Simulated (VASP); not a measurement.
# Sr3Pt (I4/mmm) in VASP: relaxation of cell and atoms with PBE

Aim: the relaxation of cell and atoms of Sr3Pt with PBE.

Everything below comes from runs of VASP 6.6.1. Logs are shortened: lines on timing, memory, paths and dates and some standing lists are left out, and cuts for length are marked.

## Step 1: The cell of the first run

Symmetry: I4/mmm, No. 139, tetragonal system. The conventional cell has a = 4.666 Å, b = 4.666 Å, c = 10.422 Å, α = 90.00°, β = 90.00°, γ = 90.00°. Sr (site symmetry 4/mmm) has 4 Pt at 3.30 Å and 8 Sr at 3.50 Å within 4.3 Å. Sr (site symmetry -4m2) has 8 Sr at 3.30 to 3.50 Å and 4 Pt at 3.50 Å within 4.3 Å. Pt (site symmetry 4/mmm) has 12 Sr at 3.30 to 3.50 Å within 4.3 Å.

## Step 2: Relaxation of cell and atoms, PBE

INCAR reads:

```
SYSTEM = Sr3Pt
ALGO = Normal
EDIFF = 1E-7
EDIFFG = -0.04
ENCUT = 570
GGA = PE
GGA_COMPAT = .FALSE.
IBRION = 2
ISIF = 3
ISMEAR = 0
LASPH = .TRUE.
LCHARG = .FALSE.
LREAL = .FALSE.
LWAVE = .FALSE.
NELM = 120
NELMIN = 4
NSW = 90
PREC = Accurate
SIGMA = 0.1
```

KPOINTS reads:

```
k-points
0
G
  6 6 6
  0 0 0
```

POSCAR reads:

```
Sr3Pt
1.0
   -2.3329128464      2.3329128464      5.2111819427
    2.3329128464     -2.3329128464      5.2111819427
    2.3329128464      2.3329128464     -5.2111819427
Sr Pt
3 1
Direct
    0.5000000000      0.5000000000      0.0000000000
    0.2500000000      0.7500000000      0.5000000000
    0.7500000000      0.2500000000      0.5000000000
    0.0000000000      0.0000000000      0.0000000000
```

Potentials or basis: VASP PAW PBE potentials, release 64 (Sr_sv, Pt_sv_GW).

The run is started by

```sh
$ cat potpaw_PBE.64/Sr_sv/POTCAR potpaw_PBE.64/Pt_sv_GW/POTCAR > POTCAR
$ mpirun -np 1 vasp_std > vasp.out
```

OUTCAR:

```text
SYSTEM = Sr3Pt
   EDIFF = 1E-7
   EDIFFG = -0.04
   ENCUT = 570
   GGA = PE
   IBRION = 2
   ISIF = 3
   ISMEAR = 0
   LASPH = .TRUE.
   LREAL = .FALSE.
   NELM = 120
   NELMIN = 4
   NSW = 90
   PREC = Accurate

 ion  position               nearest neighbor table
   1  0.500  0.500  0.000-   4 3.30   4 3.30   4 3.30   4 3.30   3 3.50   2 3.50   3 3.50   3 3.50
                             2 3.50   2 3.50   3 3.50   2 3.50
   2  0.250  0.750  0.500-   3 3.30   3 3.30   3 3.30   3 3.30   4 3.50   1 3.50   4 3.50   1 3.50
                             4 3.50   4 3.50   1 3.50   1 3.50
   3  0.750  0.250  0.500-   2 3.30   2 3.30   2 3.30   2 3.30   4 3.50   1 3.50   4 3.50   4 3.50
                             1 3.50   1 3.50   4 3.50   1 3.50
   4  0.000  0.000  0.000-   1 3.30   1 3.30   1 3.30   1 3.30   3 3.50   2 3.50   3 3.50   2 3.50
                             3 3.50   3 3.50   2 3.50   2 3.50

  LATTYP: Found a body centered tetragonal cell.
 ALAT       =     4.6658256928
 C/A-ratio  =     2.2337662338

  Lattice vectors:

 A1 = (  -2.3329128464,   2.3329128464,   5.2111819427)
 A2 = (   2.3329128464,  -2.3329128464,   5.2111819427)
 A3 = (   2.3329128464,   2.3329128464,  -5.2111819427)

Analysis of symmetry for initial positions (statically):
=====================================================================
 Subroutine PRICEL returns:
 Original cell was already a primitive cell.

 Routine SETGRP: Setting up the symmetry group for a
 body centered tetragonal supercell.

 Subroutine GETGRP returns: Found 16 space group operations
 (whereof 16 operations were pure point group operations)
 out of a pool of 16 trial point group operations.

The static configuration has the point symmetry D_4h.

Analysis of symmetry for dynamics (positions and initial velocities):
=====================================================================
 Subroutine PRICEL returns:
 Original cell was already a primitive cell.

 Routine SETGRP: Setting up the symmetry group for a
 body centered tetragonal supercell.

 Subroutine GETGRP returns: Found 16 space group operations
 (whereof 16 operations were pure point group operations)
 out of a pool of 16 trial point group operations.

The dynamic configuration has the point symmetry D_4h.

 Subroutine INISYM returns: Found 16 space group operations
 (whereof 16 operations are pure point group operations),
 and found     1 'primitive' translations

----------------------------------------------------------------------------------------

                                     Primitive cell

  volume of cell :     113.4471

  direct lattice vectors                    reciprocal lattice vectors
    -2.332912846  2.332912846  5.211181943     0.000000000  0.214324337  0.095947523
     2.332912846 -2.332912846  5.211181943     0.214324337  0.000000000  0.095947523
     2.332912846  2.332912846 -5.211181943     0.214324337  0.214324337  0.000000000

  length of vectors
     6.167769608  6.167769608  6.167769608     0.234820887  0.234820887  0.303100385

  position of ions in fractional coordinates (direct lattice)
     0.500000000  0.500000000  0.000000000
     0.250000000  0.750000000  0.500000000
     0.750000000  0.250000000  0.500000000
     0.000000000  0.000000000  0.000000000

  ion indices of the primitive-cell ions
   primitive index   ion index
                 1           1
                 2           2
                 3           3
                 4           4

----------------------------------------------------------------------------------------

 KPOINTS: k-points

Automatic generation of k-mesh.
 Grid dimensions read from file:
 generate k-points for:    6    6    6

 Generating k-lattice:

  Cartesian coordinates                     Fractional coordinates (reciprocal lattice)
     0.000000000  0.035720723  0.015991254     0.166666667  0.000000000  0.000000000
     0.035720723  0.000000000  0.015991254     0.000000000  0.166666667  0.000000000
     0.035720723  0.035720723  0.000000000     0.000000000  0.000000000  0.166666667

  Length of vectors
     0.039136814  0.039136814  0.050516731

  Shift w.r.t. Gamma in fractional coordinates (k-lattice)
     0.000000000  0.000000000  0.000000000

 Subroutine IBZKPT returns following result:
 ===========================================

 Found     30 irreducible k-points:

 Following reciprocal coordinates:
            Coordinates               Weight
  0.000000  0.000000  0.000000      1.000000
  0.166667  0.000000 -0.000000      8.000000
  0.333333  0.000000 -0.000000      8.000000
  0.500000  0.000000 -0.000000      4.000000
  0.166667  0.166667 -0.000000      8.000000
  0.333333  0.166667  0.000000     16.000000
[... 16 lines left out ...]
 -0.333333 -0.333333  0.166667      8.000000
 -0.166667 -0.333333  0.166667      8.000000
 [... further k-points ...]
   k-points           NKPTS =     30   k-points in BZ     NKDIM =     30   number of bands    NBANDS=     28
   number of dos      NEDOS =    301   number of ions     NIONS =      4
   total plane-waves  NPLWV = 110592
   dimension x,y,z NGX =    48 NGY =   48 NGZ =   48
   dimension x,y,z NGXF=    96 NGYF=   96 NGZF=   96
   ions per type =               3   1
   NGX,Y,Z   is equivalent  to a cutoff of  12.94, 12.94, 12.94 a.u.
   NGXF,Y,Z  is equivalent  to a cutoff of  25.88, 25.88, 25.88 a.u.
 SYSTEM =  Sr3Pt
   PREC   = accura    normal or accurate (medium, high low for compatibility)
   ISTART =      0    job   : 0-new  1-cont  2-samecut
   ICHARG =      2    charge: 1-file 2-atom 10-const
   ISPIN  =      1    spin polarized calculation?
   LNONCOLLINEAR =      F non collinear calculations
   LSORBIT =      F    spin-orbit coupling
   LASPH  =      T    aspherical Exc in radial PAW
   ENCUT  =  570.0 eV  41.89 Ry    6.47 a.u.  12.01 12.01 12.01*2*pi/ulx,y,z
   NELM   =    120;   NELMIN=  4; NELMDL= -5     # of ELM steps
   EDIFF  = 0.1E-06   stopping-criterion for ELM
   LREAL  =      F    real-space projection
   EDIFFG = -.4E-01   stopping-criterion for IOM
   NSW    =     90    number of steps for IOM
   IBRION =      2    ionic relax: 0-MD 1-quasi-New 2-CG
   NFREE  =      1    steps in history (QN), initial steepest desc. (CG)
   ISIF   =      3    stress and relaxation
   ISYM   =      2    0-nonsym 1-usesym 2-fastsym
   POTIM  = 0.5000    time-step for ionic-motion
   TEBEG  =    0.0;   TEEND  =   0.0 temperature during run
   PSTRESS=    0.0 pullay stress
   NELECT =      48.0000    total number of electrons
   NUPDOWN=      -1.0000    fix difference up-down
   EMIN   =  10.00;   EMAX   =-10.00  energy-range for DOS
   EFERMI =   0.00;   METHOD = LEGACY
   ISMEAR =     0;   SIGMA  =   0.10  broadening in eV -4-tet -1-fermi 0-gaus
   EFERMI_NEDOS =   21; number of points for ismear=-14 and -15
   IALGO  =     38    algorithm
   IMIX   =      4    mixing-type and parameters
     AMIX     =   0.40;   BMIX     =  1.00
     AMIX_MAG =   1.60;   BMIX_MAG =  1.00
  volume/ion in A,a.u.               =      28.36       191.39
  Fermi-wavevector in a.u.,A,eV,Ry     =   1.229016  2.322503 20.551328  1.510480
  Thomas-Fermi vector in A             =   2.363919
   LORBIT       =      0    0 simple, 1 ext, 2 COOP (PROOUT), +10 PAW based schemes
   GGA     = PE    functional components
   LHFCALC =     F    Hartree Fock is set to
   AEXX    =    0.0000 exact exchange contribution
   IVDW    =     0    specifies the selected vdW correction
   LEPSILON=     F    determine dielectric tensor
   LRPA    =     F    only Hartree local field effects (RPA)
 conjugate gradient relaxation of ions
 non-spin polarized calculation
 Gauss-broadening in eV      SIGMA  =   0.10
  energy-cutoff  :      570.00
  volume of cell :      113.45
 maximum number of plane-waves:      3528
   NGX = 23   NGY = 23   NGZ = 23

--------------------------------------- Ionic step        1  -------------------------------------------

 number of electron      48.0000000 magnetization

 Free energy of the ion-electron system (eV)
  ---------------------------------------------------
  ext. energy  EPLUGINS =         0.00000000
  ---------------------------------------------------
  free energy    TOTEN  =       -10.86346995 eV

  energy without entropy =      -10.84825468  energy(sigma->0) =      -10.85586231

 E-fermi :   4.4873     XC(G=0):  -9.7993

 val. band max:        4.4689710744   @ k =   0.3333   0.1667   0.1667
 cond. band min:       4.4970295420   @ k =   0.3333   0.3333  -0.0000
 fundamental gap:      0.0280584676
 Fermi energy:         4.4872641675

 k-point     1 :       0.0000    0.0000    0.0000
  band No.  band energies     occupation
      1     -93.4101      2.00000
      2     -47.5567      2.00000
      3     -47.5567      2.00000
      4     -47.5297      2.00000
      5     -31.5488      2.00000
      6     -31.3003      2.00000
[... 20 lines left out ...]
     27       5.3854      0.00000
[... 774 lines left out ...]
 POSITION                                       TOTAL-FORCE (eV/Angst)
 -----------------------------------------------------------------------------------
      0.00000      0.00000      5.49529        -0.000000     -0.000000     -0.000000
      2.45077     -0.00000      2.74765         0.000000      0.000000      0.000000
     -0.00000      2.45077      2.74765         0.000000     -0.000000     -0.000000
     -2.45077      2.45077      5.49529        -0.000000     -0.000000     -0.000000
 -----------------------------------------------------------------------------------
    total drift:                                0.000000      0.000000     -0.000000

  FREE ENERGIE OF THE ION-ELECTRON SYSTEM (eV)
  ---------------------------------------------------
  free  energy   TOTEN  =       -11.2246032877 eV

  energy  without entropy=      -11.2162123299  energy(sigma->0) =      -11.22040781

--------------------------------------- Ionic step        3  -------------------------------------------

 number of electron      48.0000001 magnetization

 Free energy of the ion-electron system (eV)
  ---------------------------------------------------
  ext. energy  EPLUGINS =         0.00000000
  ---------------------------------------------------
  free energy    TOTEN  =       -11.23233378 eV

  energy without entropy =      -11.22415320  energy(sigma->0) =      -11.22824349

 E-fermi :   3.3937     XC(G=0):  -9.0303

 val. band max:        3.3793050597   @ k =   0.3333   0.1667   0.1667
 cond. band min:       3.4569083672   @ k =   0.1667   0.1667  -0.0000
 fundamental gap:      0.0776033075
 Fermi energy:         3.3936894300

 k-point     1 :       0.0000    0.0000    0.0000
  band No.  band energies     occupation
      1     -94.0783      2.00000
      2     -48.2572      2.00000
      3     -48.2572      2.00000
      4     -48.2405      2.00000
      5     -32.8314      2.00000
      6     -32.7088      2.00000
[... 20 lines left out ...]
     27       4.3745      0.00000
[... 736 lines left out ...]
 POSITION                                       TOTAL-FORCE (eV/Angst)
 -----------------------------------------------------------------------------------
      0.00000      0.00000      5.55330        -0.000000      0.000000      0.000000
      2.47483      0.00000      2.77665        -0.000000     -0.000000     -0.000000
      0.00000      2.47483      2.77665         0.000000      0.000000      0.000000
      0.00000     -0.00000      0.00000        -0.000000      0.000000      0.000000
 -----------------------------------------------------------------------------------
    total drift:                                0.000000     -0.000000      0.000000

  FREE ENERGIE OF THE ION-ELECTRON SYSTEM (eV)
  ---------------------------------------------------
  free  energy   TOTEN  =       -11.2323337767 eV

  energy  without entropy=      -11.2241531952  energy(sigma->0) =      -11.22824349

 reached required accuracy - stopping structural energy minimisation
```

It took 5.3 min on 1 thread of AMD EPYC 9R45 (Zen 5), shared host; peak memory 0.38 GiB.

Results:

* Free energy: -11.2323 eV
* Relaxed volume: 34.01 Å³/atom
* Relaxed cell: a = 6.564 Å, b = 6.564 Å, c = 6.564 Å, α = 135.70°, β = 135.70°, γ = 64.44°
* Space group after relaxing (to 0.1 Å): I4/mmm (No. 139)
* Energy gained by relaxing: 92.2 meV/atom
* Ionic steps: 3
* Pressure after relaxing: -0.1 GPa
* Band gap on the k mesh: zero (bands 24 and 25 overlap by 0.72 eV)

Stress tensor (GPa, compression positive):
```
-0.05  0.00  0.00
 0.00 -0.05  0.00
 0.00  0.00 -0.13
```

Step by step:
```tsv
step	energy change (eV)	largest force (eV/Å)	pressure (GPa)	volume (Å³)
1	0.0000	0.0000	6.07	113.45
2	-0.3611	0.0000	0.71	132.03
3	-0.3689	0.0000	-0.07	136.05
```

Final structure:
```
CELL_PARAMETERS angstrom
-2.47483 2.47483 5.55330
2.47483 -2.47483 5.55330
2.47483 2.47483 -5.55330
ATOMIC_POSITIONS crystal
Sr 0.50000 0.50000 0.00000
Sr 0.25000 0.75000 0.50000
Sr 0.75000 0.25000 0.50000
Pt 0.00000 0.00000 0.00000
```

Caveat: the volume moved by over 15 % at a fixed basis, so the end points are rough; spin-orbit coupling is left out, which moves the levels of the heavy elements.

The gap in the log of VASP goes by the Fermi energy; the results here count the filled bands.